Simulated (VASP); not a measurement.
# Zn4SeO3 (P6/mmm) in VASP: single point with PBE

Aim: the single point of Zn4SeO3 with PBE.

Everything below comes from runs of VASP 6.6.1. Logs are shortened: lines on timing, memory, paths and dates and some standing lists are left out, and cuts for length are marked.

### 1 The cell of the first run

It takes space group P6/mmm (No. 191, hexagonal). The conventional cell has a = 5.391 Å, b = 5.391 Å, c = 5.143 Å, α = 90.00°, β = 90.00°, γ = 120.00°. Zn (site symmetry 3m) has 3 O at 2.07 Å and 2 Zn at 2.42 to 2.72 Å within 2.8 Å. Within 3.6 Å of Se (site symmetry 6/mmm) lie 6 O at 2.70 Å and 12 Zn at 3.40 Å. Within 2.7 Å of O (site symmetry mmm) lie 4 Zn at 2.07 Å and 2 Se at 2.70 Å and 4 O at 2.70 Å.

The cell was generated, and may not be a known phase.

### 2 Single point, PBE

Input file INCAR:

```
PREC = Accurate ; ENCUT = 600
EDIFF = 1E-6 ; ISMEAR = 0
SIGMA = 0.15 ; LREAL = False
LASPH = True ; NELM = 120
ALGO = Normal ; ISIF = 2
LWAVE = False ; LCHARG = False
GGA = PE ; NBANDS = 46
GGA_COMPAT = False
```

Input file KPOINTS:

```
regular mesh
0
Gamma
  3 3 2
```

Input file POSCAR:

```
Zn4SeO3
1.0
    5.3907442712      0.0000000000      0.0000000000
   -2.6953721356      4.6685214842      0.0000000000
    0.0000000000      0.0000000000      5.1427782261
Zn Se O
4 1 3
Direct
    0.3333333333      0.6666666667      0.2647883345
    0.3333333333      0.6666666667      0.7352116655
    0.6666666667      0.3333333333      0.7352116655
    0.6666666667      0.3333333333      0.2647883345
    0.0000000000      0.0000000000      0.0000000000
    0.5000000000      0.0000000000      0.0000000000
    0.0000000000      0.5000000000      0.0000000000
    0.5000000000      0.5000000000      0.0000000000
```

Potentials or basis: VASP PAW PBE potentials, release 64 (Zn, Se, O).

Launch:

```bash
$ cat potpaw_PBE.64/Zn/POTCAR potpaw_PBE.64/Se/POTCAR potpaw_PBE.64/O/POTCAR > POTCAR
$ mpirun -np 1 vasp_std > vasp.out
```

OUTCAR:

```text
PREC = Accurate
   ENCUT = 600
   EDIFF = 1E-6
   ISMEAR = 0
   LREAL = False
   LASPH = True
   NELM = 120
   ISIF = 2
   GGA = PE

 ion  position               nearest neighbor table
   1  0.333  0.667  0.265-   7 2.07   6 2.07   8 2.07   2 2.42   2 2.72
   2  0.333  0.667  0.735-   7 2.07   6 2.07   8 2.07   1 2.42   1 2.72
   3  0.667  0.333  0.735-   7 2.07   6 2.07   8 2.07   4 2.42   4 2.72
   4  0.667  0.333  0.265-   7 2.07   6 2.07   8 2.07   3 2.42   3 2.72
   5  0.000  0.000  0.000-
   6  0.500  0.000  0.000-   1 2.07   2 2.07   3 2.07   4 2.07
   7  0.000  0.500  0.000-   1 2.07   2 2.07   3 2.07   4 2.07
   8  0.500  0.500  0.000-   1 2.07   2 2.07   3 2.07   4 2.07

  LATTYP: Found a hexagonal cell.
 ALAT       =     5.3907442712
 C/A-ratio  =     0.9540015195

  Lattice vectors:

 A1 = (   5.3907442712,   0.0000000000,   0.0000000000)
 A2 = (  -2.6953721356,   4.6685214842,   0.0000000000)
 A3 = (   0.0000000000,   0.0000000000,   5.1427782261)

Analysis of symmetry for initial positions (statically):
=====================================================================
 Subroutine PRICEL returns:
 Original cell was already a primitive cell.

 Routine SETGRP: Setting up the symmetry group for a
 hexagonal supercell.

 Subroutine GETGRP returns: Found 24 space group operations
 (whereof 24 operations were pure point group operations)
 out of a pool of 24 trial point group operations.

The static configuration has the point symmetry D_6h.

Analysis of symmetry for dynamics (positions and initial velocities):
=====================================================================
 Subroutine PRICEL returns:
 Original cell was already a primitive cell.

 Routine SETGRP: Setting up the symmetry group for a
 hexagonal supercell.

 Subroutine GETGRP returns: Found 24 space group operations
 (whereof 24 operations were pure point group operations)
 out of a pool of 24 trial point group operations.

The dynamic configuration has the point symmetry D_6h.

 Subroutine INISYM returns: Found 24 space group operations
 (whereof 24 operations are pure point group operations),
 and found     1 'primitive' translations

----------------------------------------------------------------------------------------

[... 87 lines left out ...]
   EDIFFG = 0.1E-04   stopping-criterion for IOM
   NSW    =      0    number of steps for IOM
   IBRION =     -1    ionic relax: 0-MD 1-quasi-New 2-CG
   NFREE  =      0    steps in history (QN), initial steepest desc. (CG)
   ISIF   =      2    stress and relaxation
   ISYM   =      2    0-nonsym 1-usesym 2-fastsym
   POTIM  = 0.5000    time-step for ionic-motion
   TEBEG  =    0.0;   TEEND  =   0.0 temperature during run
   PSTRESS=    0.0 pullay stress
   NELECT =      72.0000    total number of electrons
   NUPDOWN=      -1.0000    fix difference up-down
   EMIN   =  10.00;   EMAX   =-10.00  energy-range for DOS
   EFERMI =   0.00;   METHOD = LEGACY
   ISMEAR =     0;   SIGMA  =   0.15  broadening in eV -4-tet -1-fermi 0-gaus
   EFERMI_NEDOS =   21; number of points for ismear=-14 and -15
   IALGO  =     38    algorithm
   IMIX   =      4    mixing-type and parameters
     AMIX     =   0.40;   BMIX     =  1.00
     AMIX_MAG =   1.60;   BMIX_MAG =  1.00
  volume/ion in A,a.u.               =      16.18       109.18
  Fermi-wavevector in a.u.,A,eV,Ry     =   1.346409  2.544344 24.664878  1.812817
  Thomas-Fermi vector in A             =   2.474243
   LORBIT       =      0    0 simple, 1 ext, 2 COOP (PROOUT), +10 PAW based schemes
   GGA     = PE    functional components
   LHFCALC =     F    Hartree Fock is set to
   AEXX    =    0.0000 exact exchange contribution
   IVDW    =     0    specifies the selected vdW correction
   LEPSILON=     F    determine dielectric tensor
   LRPA    =     F    only Hartree local field effects (RPA)
 non-spin polarized calculation
 Gauss-broadening in eV      SIGMA  =   0.15
  energy-cutoff  :      600.00
  volume of cell :      129.43
 maximum number of plane-waves:      4352
 NGX is ok and might be reduce to    48

 number of electron      71.9999977 magnetization

 Free energy of the ion-electron system (eV)
  ---------------------------------------------------
  ext. energy  EPLUGINS =         0.00000000
  ---------------------------------------------------
  free energy    TOTEN  =       -25.44445730 eV

  energy without entropy =      -25.37773537  energy(sigma->0) =      -25.41109633

 E-fermi :   1.2187     XC(G=0):  -9.9055

 val. band max:        1.0927135357   @ k =   0.3333   0.3333   0.5000
 cond. band min:       1.2478690088   @ k =   0.0000   0.0000   0.5000
 fundamental gap:      0.1551554731
 Fermi energy:         1.2186744392

 k-point     1 :       0.0000    0.0000    0.0000
  band No.  band energies     occupation
      1     -17.5433      2.00000
      2     -16.2904      2.00000
      3     -16.2904      2.00000
      4     -10.6914      2.00000
      5      -6.7248      2.00000
      6      -5.7319      2.00000
[... 283 lines left out ...]
     45      11.0045      0.00000
     46      11.2189      0.00000

------------------------ aborting loop because EDIFF is reached ----------------------------------------

  FORCE on cell =-STRESS in cart. coord.  units (eV):
  Direction    XX          YY          ZZ          XY          YZ          ZX
  --------------------------------------------------------------------------------------
  -------------------------------------------------------------------------------------
  Total        0.2632906      0.2632906      0.2105236      0.0000000      0.0000000     -0.0000000
  in kB        3.2592681      3.2592681      2.6060670      0.0000000      0.0000000     -0.0000000
  external PRESSURE =       3.0415344 kB  Pullay stress =       0.0000000 kB

 VOLUME and BASIS-vectors are now :
 -----------------------------------------------------------------------------
  energy-cutoff  :      600.00
  volume of cell :      129.43
      direct lattice vectors                 reciprocal lattice vectors
     5.390744271  0.000000000  0.000000000     0.185503142  0.107100289  0.000000000
    -2.695372136  4.668521484  0.000000000     0.000000000  0.214200578  0.000000000
     0.000000000  0.000000000  5.142778226     0.000000000  0.000000000  0.194447428

 POSITION                                       TOTAL-FORCE (eV/Angst)
 -----------------------------------------------------------------------------------
     -0.00000      3.11235      1.36175         0.000000     -0.000000      0.079721
     -0.00000      3.11235      3.78103         0.000000     -0.000000     -0.079721
      2.69537      1.55617      3.78103        -0.000000      0.000000     -0.079721
      2.69537      1.55617      1.36175        -0.000000      0.000000      0.079721
      0.00000      0.00000      0.00000         0.000000     -0.000000      0.000000
      2.69537      0.00000      0.00000         0.000000     -0.000000      0.000000
     -1.34769      2.33426      0.00000         0.000000     -0.000000      0.000000
      1.34769      2.33426      0.00000         0.000000     -0.000000      0.000000
 -----------------------------------------------------------------------------------
    total drift:                               -0.000000      0.000000     -0.000000

  FREE ENERGIE OF THE ION-ELECTRON SYSTEM (eV)
  ---------------------------------------------------
  free  energy   TOTEN  =       -25.4444573022 eV

  energy  without entropy=      -25.3777353669  energy(sigma->0) =      -25.41109633
```

OSZICAR:

```text
N       E                     dE             d eps       ncg     rms          rms(c)
DAV:   1     0.728991690738E+03    0.72899E+03   -0.37366E+04   552   0.226E+03
DAV:   2     0.868677498500E+02   -0.64212E+03   -0.60894E+03   568   0.519E+02
DAV:   3    -0.251312697549E+02   -0.11200E+03   -0.10872E+03   668   0.189E+02
DAV:   4    -0.311399728462E+02   -0.60087E+01   -0.59465E+01   606   0.447E+01
DAV:   5    -0.312022342501E+02   -0.62261E-01   -0.62241E-01   616   0.463E+00    0.166E+01
DAV:   6    -0.256406188842E+02    0.55616E+01   -0.23960E+01   908   0.728E+01    0.102E+01
DAV:   7    -0.255127184738E+02    0.12790E+00   -0.65302E+00   648   0.182E+01    0.620E+00
DAV:   8    -0.255033158026E+02    0.94027E-02   -0.93385E-01   736   0.648E+00    0.277E+00
DAV:   9    -0.254563673030E+02    0.46948E-01   -0.18798E-01   634   0.466E+00    0.964E-01
DAV:  10    -0.254441335183E+02    0.12234E-01   -0.44567E-02   792   0.135E+00    0.285E-01
DAV:  11    -0.254444851572E+02   -0.35164E-03   -0.11281E-02   588   0.827E-01    0.139E-01
DAV:  12    -0.254444953182E+02   -0.10161E-04   -0.20986E-03   778   0.604E-01    0.674E-02
DAV:  13    -0.254444601261E+02    0.35192E-04   -0.59909E-04   722   0.341E-01    0.231E-02
DAV:  14    -0.254444566328E+02    0.34934E-05   -0.78949E-05   626   0.537E-02    0.121E-02
DAV:  15    -0.254444568730E+02   -0.24020E-06   -0.13256E-05   634   0.222E-02    0.438E-03
DAV:  16    -0.254444573022E+02   -0.42926E-06   -0.16888E-06   430   0.891E-03
   1 F= -.25444457E+02 E0= -.25411096E+02  d E =-.667219E-01
```

stdout:

```text
POSCAR found type information on POSCAR ZnSeO
 POSCAR found :  3 types and       8 ions
 scaLAPACK will be used
 LDA part: xc-table for (Slater+PW92), standard interpolation
 POSCAR, INCAR and KPOINTS ok, starting setup
 FFT: planning ... GRIDC
 FFT: planning ... GRID_SOFT
 FFT: planning ... GRID
 WAVECAR not read
 entering main loop
```

It took 1.9 min on 1 thread of Intel Xeon 8481C, shared host; peak memory 0.31 GiB.

Results:

```
Free energy            : -25.4445 eV
Pressure               : 0.3 GPa
Largest force          : 0.080 eV/Å
Band gap on the k mesh : zero (bands 36 and 37 overlap by 0.86 eV)
```

Forces on the atoms (eV/Å):
```
Zn   0.000  0.000  0.080
Zn   0.000  0.000 -0.080
Zn   0.000  0.000 -0.080
Zn   0.000  0.000  0.080
Se   0.000  0.000  0.000
O    0.000  0.000  0.000
O    0.000  0.000  0.000
O    0.000  0.000  0.000
```

Caveat: the k points lie up to 0.61 Å⁻¹ apart, too coarse for converged energies and pressures of a metal.

The gap in the log of VASP goes by the Fermi energy; the results here count the filled bands.